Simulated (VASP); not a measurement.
# Pd8S in VASP: single point with PBE+D3(BJ)

Aim: the single point of Pd8S with PBE+D3(BJ).

Program: VASP 6.6.1. These are calculated values, not measurements. Logs are shortened: lines on timing, memory, paths and dates and some standing lists are left out, and cuts for length are marked.

### Step 1. The cell of the first run

The cell holds a slab with vacuum, 18 atoms: a = 5.501 Å, b = 5.501 Å, c = 22.335 Å, α = 90.00°, β = 90.00°, γ = 90.00°.

### Step 2. Single point, PBE+D3(BJ)

The input, INCAR:

```
SYSTEM = Pd8S
  ALGO = Normal
  EDIFF = 1E-6
  ENCUT = 400
  GGA = PE
  GGA_COMPAT = .FALSE.
  ISIF = 2
  ISMEAR = 1
  IVDW = 12
  LASPH = .TRUE.
  LCHARG = .FALSE.
  LREAL = .FALSE.
  LWAVE = .FALSE.
  NBANDS = 101
  NELM = 120
  NELMDL = -8
  PREC = Accurate
  SIGMA = 0.1
```

The input, KPOINTS:

```
k-points
0
G
  6 6 1
  0 0 0
```

The input, POSCAR:

```
Pd8S
1.0
    5.5012907576      0.0000000000      0.0000000000
    0.0000000000      5.5012907576      0.0000000000
    0.0000000000      0.0000000000     22.3350000000
Pd S
16 2
Direct
    0.2500000000      0.2500000000      0.1119319500
    0.7500000000      0.2500000000      0.1119319500
    0.2500000000      0.7500000000      0.1119319500
    0.7500000000      0.7500000000      0.1119319500
    0.0000000000      0.0000000000      0.1990150000
    0.5000000000      0.0000000000      0.1990150000
    0.0000000000      0.5000000000      0.1990150000
    0.5000000000      0.5000000000      0.1990150000
    0.2500077992      0.2499799413      0.2888156417
    0.7500283651      0.2499867225      0.2851686788
    0.2499885623      0.7499793157      0.2851686595
    0.7499969244      0.7499940017      0.2888099650
   -0.0001811410      0.0001198502      0.3775192499
    0.4998318859     -0.0002279031      0.3775174292
    0.0001711709      0.5001375377      0.3775196933
    0.5001687728      0.4997746427      0.3775193242
    0.2499972293      0.2499504102      0.4353841659
    0.7499886591      0.7499396479      0.4353812834
```

Potentials or basis: VASP PAW PBE potentials, release 64 (Pd, S).

Run with:

```sh
cat potpaw_PBE.64/Pd/POTCAR potpaw_PBE.64/S/POTCAR > POTCAR
mpirun -np 1 vasp_std > vasp.out
```

OUTCAR:

```text
SYSTEM = Pd8S
   EDIFF = 1E-6
   ENCUT = 400
   GGA = PE
   ISIF = 2
   ISMEAR = 1
   IVDW = 12
   LASPH = .TRUE.
   LREAL = .FALSE.
   NELM = 120
   NELMDL = -8
   PREC = Accurate
 IVDW          = 12

 ion  position               nearest neighbor table
   1  0.250  0.250  0.112-   5 2.75   6 2.75   7 2.75   8 2.75   2 2.75   3 2.75   3 2.75   2 2.75

   2  0.750  0.250  0.112-   5 2.75   6 2.75   7 2.75   8 2.75   1 2.75   4 2.75   4 2.75   1 2.75

   3  0.250  0.750  0.112-   5 2.75   6 2.75   7 2.75   8 2.75   1 2.75   4 2.75   1 2.75   4 2.75

   4  0.750  0.750  0.112-   5 2.75   6 2.75   7 2.75   8 2.75   2 2.75   3 2.75   2 2.75   3 2.75

   5  0.000  0.000  0.199-  10 2.74  11 2.74   3 2.75   4 2.75   1 2.75   2 2.75   6 2.75   7 2.75
                             7 2.75   6 2.75  12 2.79   9 2.79
   6  0.500  0.000  0.199-  10 2.74  11 2.74   3 2.75   4 2.75   1 2.75   2 2.75   5 2.75   8 2.75
                             8 2.75   5 2.75  12 2.79   9 2.79
   7  0.000  0.500  0.199-  11 2.74  10 2.74   3 2.75   4 2.75   1 2.75   2 2.75   5 2.75   8 2.75
                             5 2.75   8 2.75  12 2.79   9 2.79
   8  0.500  0.500  0.199-  11 2.74  10 2.74   3 2.75   4 2.75   1 2.75   2 2.75   6 2.75   7 2.75
                             6 2.75   7 2.75  12 2.79   9 2.79
   9  0.250  0.250  0.289-  10 2.75  11 2.75  11 2.75  10 2.75  16 2.78  15 2.78  14 2.78  13 2.78
                             6 2.79   5 2.79   8 2.79   7 2.79
  10  0.750  0.250  0.285-   5 2.74   7 2.74   6 2.74   8 2.74   9 2.75  12 2.75  12 2.75   9 2.75
                            16 2.83  13 2.83  15 2.84  14 2.84
  11  0.250  0.750  0.285-   7 2.74   8 2.74   5 2.74   6 2.74  12 2.75   9 2.75   9 2.75  12 2.75
                            14 2.83  15 2.83  13 2.84  16 2.84
  12  0.750  0.750  0.289-  11 2.75  10 2.75  10 2.75  11 2.75  14 2.78  13 2.78  15 2.78  16 2.78
                             8 2.79   7 2.79   6 2.79   5 2.79
  13  1.000  0.000  0.378-  18 2.34  17 2.34  15 2.75  14 2.75  14 2.75  15 2.75  12 2.78   9 2.78
                            10 2.83  11 2.84
  14  0.500  1.000  0.378-  18 2.34  17 2.34  13 2.75  16 2.75  16 2.75  13 2.75  12 2.78   9 2.78
                            11 2.83  10 2.84
  15  0.000  0.500  0.378-  18 2.34  17 2.34  13 2.75  16 2.75  16 2.75  13 2.75   9 2.78  12 2.78
                            11 2.83  10 2.84
  16  0.500  0.500  0.378-  18 2.34  17 2.34  14 2.75  15 2.75  15 2.75  14 2.75   9 2.78  12 2.78
                            10 2.83  11 2.84
  17  0.250  0.250  0.435-  16 2.34  13 2.34  15 2.34  14 2.34
  18  0.750  0.750  0.435-  15 2.34  16 2.34  14 2.34  13 2.34

  LATTYP: Found a simple tetragonal cell.
 ALAT       =     5.5012907576
 C/A-ratio  =     4.0599562874

  Lattice vectors:

 A1 = (   5.5012907576,   0.0000000000,   0.0000000000)
 A2 = (   0.0000000000,   5.5012907576,   0.0000000000)
 A3 = (   0.0000000000,   0.0000000000,  22.3350000000)

Analysis of symmetry for initial positions (statically):
=====================================================================
 Subroutine PRICEL returns:
 Original cell was already a primitive cell.

 Routine SETGRP: Setting up the symmetry group for a
 simple tetragonal supercell.

 Subroutine GETGRP returns: Found  1 space group operations
 (whereof  1 operations were pure point group operations)
 out of a pool of 16 trial point group operations.

The static configuration has the point symmetry C_1 .

Analysis of symmetry for dynamics (positions and initial velocities):
=====================================================================
 Subroutine PRICEL returns:
 Original cell was already a primitive cell.

 Routine SETGRP: Setting up the symmetry group for a
 simple tetragonal supercell.

 Subroutine GETGRP returns: Found  1 space group operations
 (whereof  1 operations were pure point group operations)
 out of a pool of 16 trial point group operations.

The dynamic configuration has the point symmetry C_1 .

 Subroutine INISYM returns: Found  1 space group operations
 (whereof  1 operations are pure point group operations),
 and found     1 'primitive' translations

----------------------------------------------------------------------------------------

                                     Primitive cell

  volume of cell :     675.9509

  direct lattice vectors                    reciprocal lattice vectors
     5.501290758  0.000000000  0.000000000     0.181775522  0.000000000  0.000000000
     0.000000000  5.501290758  0.000000000     0.000000000  0.181775522  0.000000000
     0.000000000  0.000000000 22.335000000     0.000000000  0.000000000  0.044772778

  length of vectors
     5.501290758  5.501290758 22.335000000     0.181775522  0.181775522  0.044772778

  position of ions in fractional coordinates (direct lattice)
     0.250000000  0.250000000  0.111931950
     0.750000000  0.250000000  0.111931950
     0.250000000  0.750000000  0.111931950
     0.750000000  0.750000000  0.111931950
     0.000000000  0.000000000  0.199015000
     0.500000000  0.000000000  0.199015000
[... 10 lines left out ...]
     0.249997229  0.249950410  0.435384166
     0.749988659  0.749939648  0.435381283

  ion indices of the primitive-cell ions
   primitive index   ion index
                 1           1
                 2           2
                 3           3
                 4           4
                 5           5
                 6           6
[... 10 lines left out ...]
                17          17
                18          18

----------------------------------------------------------------------------------------

 KPOINTS: k-points

Automatic generation of k-mesh.
 Grid dimensions read from file:
 generate k-points for:    6    6    1

 Generating k-lattice:

  Cartesian coordinates                     Fractional coordinates (reciprocal lattice)
     0.030295920  0.000000000  0.000000000     0.166666667  0.000000000  0.000000000
     0.000000000  0.030295920  0.000000000     0.000000000  0.166666667  0.000000000
     0.000000000  0.000000000  0.044772778     0.000000000  0.000000000  1.000000000

  Length of vectors
     0.030295920  0.030295920  0.044772778

  Shift w.r.t. Gamma in fractional coordinates (k-lattice)
     0.000000000  0.000000000  0.000000000

 Subroutine IBZKPT returns following result:
 ===========================================

 Found     20 irreducible k-points:

 Following reciprocal coordinates:
            Coordinates               Weight
  0.000000  0.000000  0.000000      1.000000
  0.166667  0.000000  0.000000      2.000000
  0.000000  0.166667  0.000000      2.000000
  0.333333  0.000000  0.000000      2.000000
  0.000000  0.333333  0.000000      2.000000
  0.500000  0.000000  0.000000      1.000000
[... 12 lines left out ...]
 -0.333333  0.500000  0.000000      2.000000
  0.500000  0.500000  0.000000      1.000000
   k-points           NKPTS =     20   k-points in BZ     NKDIM =     20   number of bands    NBANDS=    101
   number of dos      NEDOS =    301   number of ions     NIONS =     18
   total plane-waves  NPLWV = 194400
   dimension x,y,z NGX =    36 NGY =   36 NGZ =  150
   dimension x,y,z NGXF=    72 NGYF=   72 NGZF=  300
   ions per type =              16   2
   NGX,Y,Z   is equivalent  to a cutoff of  10.88, 10.88, 11.16 a.u.
   NGXF,Y,Z  is equivalent  to a cutoff of  21.76, 21.76, 22.33 a.u.
 SYSTEM =  Pd8S
   PREC   = accura    normal or accurate (medium, high low for compatibility)
   ISTART =      0    job   : 0-new  1-cont  2-samecut
   ICHARG =      2    charge: 1-file 2-atom 10-const
   ISPIN  =      1    spin polarized calculation?
   LNONCOLLINEAR =      F non collinear calculations
   LSORBIT =      F    spin-orbit coupling
   LASPH  =      T    aspherical Exc in radial PAW
   ENCUT  =  400.0 eV  29.40 Ry    5.42 a.u.   8.97  8.97 36.42*2*pi/ulx,y,z
   NELM   =    120;   NELMIN=  2; NELMDL= -8     # of ELM steps
   EDIFF  = 0.1E-05   stopping-criterion for ELM
   LREAL  =      F    real-space projection
[... 7 lines left out ...]
   TEBEG  =    0.0;   TEEND  =   0.0 temperature during run
   PSTRESS=    0.0 pullay stress
   NELECT =     172.0000    total number of electrons
   NUPDOWN=      -1.0000    fix difference up-down
   EMIN   =  10.00;   EMAX   =-10.00  energy-range for DOS
   EFERMI =   0.00;   METHOD = LEGACY
   ISMEAR =     1;   SIGMA  =   0.10  broadening in eV -4-tet -1-fermi 0-gaus
   EFERMI_NEDOS =   21; number of points for ismear=-14 and -15
   IALGO  =     38    algorithm
   IMIX   =      4    mixing-type and parameters
     AMIX     =   0.40;   BMIX     =  1.00
     AMIX_MAG =   1.60;   BMIX_MAG =  1.00
  volume/ion in A,a.u.               =      37.55       253.42
  Fermi-wavevector in a.u.,A,eV,Ry     =   1.037399  1.960400 14.642552  1.076197
  Thomas-Fermi vector in A             =   2.171835
   LORBIT       =      0    0 simple, 1 ext, 2 COOP (PROOUT), +10 PAW based schemes
   GGA     = PE    functional components
   LHFCALC =     F    Hartree Fock is set to
   AEXX    =    0.0000 exact exchange contribution
   IVDW    =    12    specifies the selected vdW correction
   LEPSILON=     F    determine dielectric tensor
   LRPA    =     F    only Hartree local field effects (RPA)
 non-spin polarized calculation
 Methfessel and Paxton  Order N= 1 SIGMA  =   0.10
  energy-cutoff  :      400.00
  volume of cell :      675.95
 maximum number of plane-waves:     12344
   NGX = 17   NGY = 17   NGZ = 73

 number of electron     171.9999852 magnetization

 Free energy of the ion-electron system (eV)
  ---------------------------------------------------
  ext. energy  EPLUGINS =         0.00000000
  ---------------------------------------------------
  free energy    TOTEN  =       -89.78246021 eV

  energy without entropy =      -89.77320248  energy(sigma->0) =      -89.77937430

 E-fermi :   0.7265     XC(G=0):  -5.8670

 val. band max:        0.7210288418   @ k =   0.0000   0.3333   0.0000
 cond. band min:       0.7284938169   @ k =   0.0000   0.0000   0.0000
 fundamental gap:      0.0074649751
 Fermi energy:         0.7265253470

 k-point     1 :       0.0000    0.0000    0.0000
  band No.  band energies     occupation
      1     -13.3368      2.00000
      2     -12.7933      2.00000
      3      -5.8337      2.00000
      4      -5.5058      2.00000
      5      -5.3727      2.00000
      6      -5.3727      2.00000
[... 90 lines left out ...]
     97       2.9706      0.00000
     98       3.0625      0.00000

 k-point     2 :       0.1667    0.0000    0.0000
  band No.  band energies     occupation
      1     -13.2976      2.00000
      2     -12.8265      2.00000
      3      -5.7553      2.00000
      4      -5.4154      2.00000
      5      -5.3795      2.00000
      6      -5.2437      2.00000
[... 1807 lines left out ...]
     97       3.6969      0.00000
     98       3.6970      0.00000

 k-point    20 :       0.5000    0.5000    0.0000
  band No.  band energies     occupation
      1     -13.0321      2.00000
      2     -13.0316      2.00000
      3      -4.8560      2.00000
      4      -4.8560      2.00000
      5      -4.7651      2.00000
      6      -4.7650      2.00000
[... 90 lines left out ...]
     97       4.1293      0.00000
     98       4.1293      0.00000
 [bands above 98 left out]

------------------------ aborting loop because EDIFF is reached ----------------------------------------

 Edisp (eV)   -8.54314

 E8    (eV) :    -3.8659

  FORCE on cell =-STRESS in cart. coord.  units (eV):
  Direction    XX          YY          ZZ          XY          YZ          ZX
  --------------------------------------------------------------------------------------
  -------------------------------------------------------------------------------------
  Total      -5.65277    -5.65278    -0.87402     0.00012     0.00402     0.00022
  in kB     -13.39853   -13.39853    -2.07166     0.00027     0.00952     0.00052
  external pressure =       -9.62 kB  Pullay stress =        0.00 kB

 VOLUME and BASIS-vectors are now :
 -----------------------------------------------------------------------------
  energy-cutoff  :      400.00
  volume of cell :      675.95
      direct lattice vectors                 reciprocal lattice vectors
     5.501290758  0.000000000  0.000000000     0.181775522  0.000000000  0.000000000
     0.000000000  5.501290758  0.000000000     0.000000000  0.181775522  0.000000000
     0.000000000  0.000000000 22.335000000     0.000000000  0.000000000  0.044772778

 POSITION                                       TOTAL-FORCE (eV/Angst)
 -----------------------------------------------------------------------------------
      1.37532      1.37532      2.50000         0.000005     -0.000016     -0.154974
      4.12597      1.37532      2.50000         0.000043      0.000046      0.091966
      1.37532      4.12597      2.50000        -0.000038      0.000039      0.091968
      4.12597      4.12597      2.50000        -0.000029     -0.000001     -0.155006
      0.00000      0.00000      4.44500         0.000269     -0.000133      0.043892
      2.75065      0.00000      4.44500        -0.000094      0.000002      0.044224
[... 10 lines left out ...]
      1.37531      1.37505      9.72431        -0.000090     -0.000245     -0.019705
      4.12591      4.12564      9.72424         0.000128      0.000370     -0.018753
 -----------------------------------------------------------------------------------
    total drift:                                0.000003     -0.000050     -0.001043

  FREE ENERGIE OF THE ION-ELECTRON SYSTEM (eV)
  ---------------------------------------------------
  free  energy   TOTEN  =       -98.3256004974 eV

  energy  without entropy=      -98.3163427608  energy(sigma->0) =      -98.32251459
```

Run time: 84 min. Hardware: 1 thread of Intel Xeon 8259CL, shared host; peak memory 0.87 GiB.

Results:

```yaml
Free_energy: -98.3256 eV
Largest_force: 0.155 eV/Å
Band_gap_on_the_k_mesh: zero (bands 86 and 87 overlap by 0.39 eV)
Dispersion_energy_per_atom: -0.475 eV
```

Forces in eV/Å, atoms in the order of the input:
```
Pd   0.000  0.000 -0.155
Pd   0.000  0.000  0.092
Pd   0.000  0.000  0.092
Pd   0.000  0.000 -0.155
Pd   0.000  0.000  0.044
Pd   0.000  0.000  0.044
Pd   0.000  0.000  0.044
Pd   0.000  0.000  0.044
Pd   0.000  0.000 -0.002
Pd  -0.001  0.000 -0.003
Pd   0.000  0.000 -0.003
Pd   0.000 -0.001 -0.001
Pd   0.002  0.000  0.000
Pd   0.000  0.002 -0.001
Pd  -0.001 -0.002 -0.001
Pd  -0.001  0.001 -0.001
S    0.000  0.000 -0.020
S    0.000  0.000 -0.019
```

Caveat: there is no dipole correction, which matters where the two faces differ.
